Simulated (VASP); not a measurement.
Write the native input for VASP 6.6.1 that does the following.

```
Task                   : single point
Functional             : PBE
Dispersion             : D3(BJ)
Potentials or basis    : VASP PAW PBE potentials, release 64 (In_d, As)
Cutoff                 : 400 eV
k mesh                 : 6 × 6 × 1
Occupations            : gaussian, width 0.05 eV
Spin                   : no spin polarisation
Dipole correction      : yes
Further INCAR settings : ALGO = Normal; EDIFF = 1e-06; NBANDS = 26; NELMDL = -8
```

The structure of InAs lies in POSCAR:

```
InAs
1.0
    4.3353547912      0.0000000000      0.0000000000
   -2.1676773956      3.7545273836      0.0000000000
    0.0000000000      0.0000000000     18.8390652132
In As
2 2
Direct
    0.3333333333      0.6666666667      0.2744049425
    1.5555555556      0.7777777778      0.5376628351
    0.6666666667      0.3333333333      0.2388653550
    1.2222222222      1.1111111111      0.5021232476
```

This cell differs from its parent crystal: layers slid over each other.

The input as run:

INCAR

```
PREC     = Accurate       # precision mode
ENCUT    = 400            # plane-wave cutoff, eV
EDIFF    = 1E-6           # SCF threshold, eV
ISMEAR   = 0              # smearing method
SIGMA    = 0.05           # smearing width, eV
LREAL    = False          # projectors in reciprocal space
LASPH    = True           # aspherical terms in the spheres
NELM     = 120            # most SCF steps
ALGO     = Normal         # electronic algorithm
ISIF     = 2              # what is computed and relaxed
LWAVE    = False          # write WAVECAR
LCHARG   = False          # write CHGCAR
LDIPOL   = True         
IDIPOL   = 3            
DIPOL    = 0.5 0.5 0.388
GGA      = PE             # functional
IVDW     = 12             # dispersion correction
NBANDS   = 26             # bands
GGA_COMPAT= False        
NELMDL   = -8
```

KPOINTS

```
Automatic mesh
0
Gamma
  6 6 1
```

Potentials or basis: VASP PAW PBE potentials, release 64 (In_d, As).

Run with:

```bash
$ cat potpaw_PBE.64/In_d/POTCAR potpaw_PBE.64/As/POTCAR > POTCAR
$ mpirun -np 1 vasp_std > vasp.out
```

Results of the run:

The largest force is 0.118 eV/Å and the band gap on the k mesh is 0.10 eV. The dispersion energy per atom is -0.169 eV.

Caveat: the cell differs from its parent crystal (layers slid over each other); semilocal functionals underestimate gaps, and a narrow one can read as zero; spin-orbit coupling is left out, which moves the levels of the heavy elements.

Run time: 2.1 min on 1 thread of Intel Xeon 8481C, with other jobs on the host, peak memory 0.34 GiB.
